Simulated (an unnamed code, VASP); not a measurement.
Two plane-wave programs on KCd2

```
K Cd
1.0
     6.91823    0.00000    0.00000
     0.00000    6.91823    0.00000
     0.00000    0.00000    6.77457
K Cd
2 4
Cartesian
  0.0000 0.0000 0.0000
  3.4591 3.4591 3.3873
  2.4118 2.4118 0.0000
  1.0473 5.8709 3.3873
  4.5064 4.5064 0.0000
  5.8709 1.0473 3.3873
```

Alike in both runs: functional PBE; k mesh 6 × 6 × 6; occupations gaussian, width 0.1 eV; no spin polarisation.

The unnamed code relaxed the structure, and its values are those at the end. VASP's run is a single point on that final structure, the one shown.

```csv
,VASP,unnamed code
version,VASP 6.6.1,unnamed code
potentials or method,"VASP PAW PBE potentials, release 64 (K_sv, Cd)","scalar-relativistic, plane waves, PAW"
plane-wave cutoff (eV),520,420
valence electrons in the cell,66,98
```

|  | VASP | unnamed code | unnamed code less VASP |
| --- | --- | --- | --- |
| gap on the k mesh at the Fermi level (eV) | none | none | - |
| pressure (GPa) | 0.0 | 0.0 | -0.01 |
| rms of the force components (eV/Å) | 0.002 | 0.003 | +0.0015 |

A gap of «none» marks a metal or a gap that the smearing closes. With one functional, cell and mesh, what is left measures potentials, basis and numerics. VASP's potentials hold 66 valence electrons a cell and the unnamed code's 98, so a difference there can come from the potentials and not from the codes.

Cost of the runs:

|  | unnamed code | VASP |
| --- | --- | --- |
| wall time | 139 s | not given |
| run on | 1 thread | 1 core |
| processor | Intel Xeon at 2.8 GHz (Skylake/Cascade Lake) | virtual AMD Turin |
| launch command | `dft run input.yaml --threads 1 --pin off --max-ram 2560MiB --backend cpu --events-out ev --progress --plain --runs-dir out` | `mpirun -np 1 vasp_std > vasp.out` |

Each time is that of a single run on a shared host, so it is rough. The unnamed code's time covers its whole relaxation, of 4 steps. The unnamed code was a development build.
